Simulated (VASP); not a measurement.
**BaHfO3: single point with LDA**

BaHfO3:

```
CELL_PARAMETERS angstrom
4.12179 0.00000 0.00000
0.00000 4.12179 0.00000
0.00000 0.00000 4.12179
ATOMIC_POSITIONS crystal
Ba 0.00000 0.00000 0.00000
O 0.50000 0.50000 0.00000
O 0.00000 0.50000 0.50000
O 0.50000 0.00000 0.50000
Hf 0.50000 0.50000 0.50000
```

| Quantity | Value |
| --- | --- |
| Program | VASP 6.6.1 |
| Task | single point |
| Functional | LDA |
| Potentials or basis | VASP PAW LDA potentials, release 64 (Ba_sv, O, Hf_pv) |
| Cutoff | 600 eV |
| k mesh | 6 × 6 × 6 |
| Occupations | gaussian, width 0.02 eV |
| Spin | no spin polarisation |
| Dipole correction | no |
| Further INCAR settings | ALGO = Normal; EDIFF = 1e-06; NBANDS = 27 |

```json
{
  "Pressure": "-0.1 GPa",
  "Band gap on the k mesh": "3.48 eV (least direct gap 3.64 eV)"
}
```

Levels at points of the mesh, in eV from the valence-band top:
| k point | band 16 | band 17 | band 18 | band 19 | band 20 | band 21 | band 22 | band 23 |
| --- | --- | --- | --- | --- | --- | --- | --- | --- |
| (0.00, 0.00, 0.00) | -1.05 | -0.17 | -0.17 | -0.17 | 3.48 | 3.48 | 3.48 | 4.60 |
| (0.50, 0.00, 0.00) | -1.81 | -1.81 | -0.47 | -0.47 | 4.07 | 6.48 | 6.48 | 6.54 |
| (0.50, 0.50, 0.00) | -0.92 | -0.92 | -0.92 | -0.08 | 6.38 | 6.38 | 6.80 | 6.99 |
| (0.50, 0.50, 0.50) | -2.55 | 0.00 | 0.00 | 0.00 | 6.12 | 6.12 | 6.12 | 8.06 |

Run time: 40 s on 1 thread of Intel Xeon 8481C (shared host), peak memory 0.2 GiB.

Caveat: spin-orbit coupling is left out, which moves the levels of the heavy elements. A k mesh can miss the band edges.
